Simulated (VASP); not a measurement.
AgI: single point with r2SCAN

AgI:

```
CELL_PARAMETERS angstrom
4.69607 0.00000 0.00000
-2.34803 4.06691 0.00000
0.00000 0.00000 7.55278
ATOMIC_POSITIONS crystal
Ag 0.66667 0.33333 0.62751
Ag 0.33333 0.66667 0.12751
I 0.66667 0.33333 0.00249
I 0.33333 0.66667 0.50249
```

This cell differs from its parent crystal: in-plane strain +0.01.

```yaml
Program: VASP 6.6.1
Task: single point
Functional: r2SCAN
Potentials_or_basis: VASP PAW PBE potentials, release 64 (Ag, I)
Cutoff: 550 eV
k_mesh: 6 × 6 × 4
Occupations: gaussian, width 0.01 eV
Spin: no spin polarisation
```

- Pressure: -0.5 GPa
- Largest force: 0.065 eV/Å
- Band gap on the k mesh: 1.85 eV

Forces in eV/Å, atoms in the order of the input:
```
Ag   0.000  0.000 -0.065
Ag   0.000  0.000 -0.065
I    0.000  0.000  0.065
I    0.000  0.000  0.065
```

Stress tensor (GPa, compression positive):
```
-0.70  0.00  0.00
 0.00 -0.70  0.00
 0.00  0.00  0.00
```

Levels at points of the mesh, in eV from the valence-band top:
```csv
k point,band 16,band 17,band 18,band 19,band 20,band 21
"(0.00, 0.00, 0.00)",-0.02,0.00,0.00,1.85,3.07,6.27
"(0.50, 0.00, 0.00)",-1.69,-0.91,-0.64,3.79,3.97,5.22
"(0.00, 0.00, 0.50)",-0.35,-0.35,-0.35,3.10,3.10,6.10
"(0.50, 0.00, 0.50)",-1.16,-1.09,-1.09,3.72,3.72,5.33
```

It took 7.3 min on 1 thread of Oxide Virtual Turin-like Processor, with other jobs on the host, peak memory 0.3 GiB.

Caveat: the cell differs from its parent crystal (in-plane strain +0.01); the PAW data sets were made with another functional, which shifts forces and pressure a little; spin-orbit coupling is left out, which moves the levels of the heavy elements.
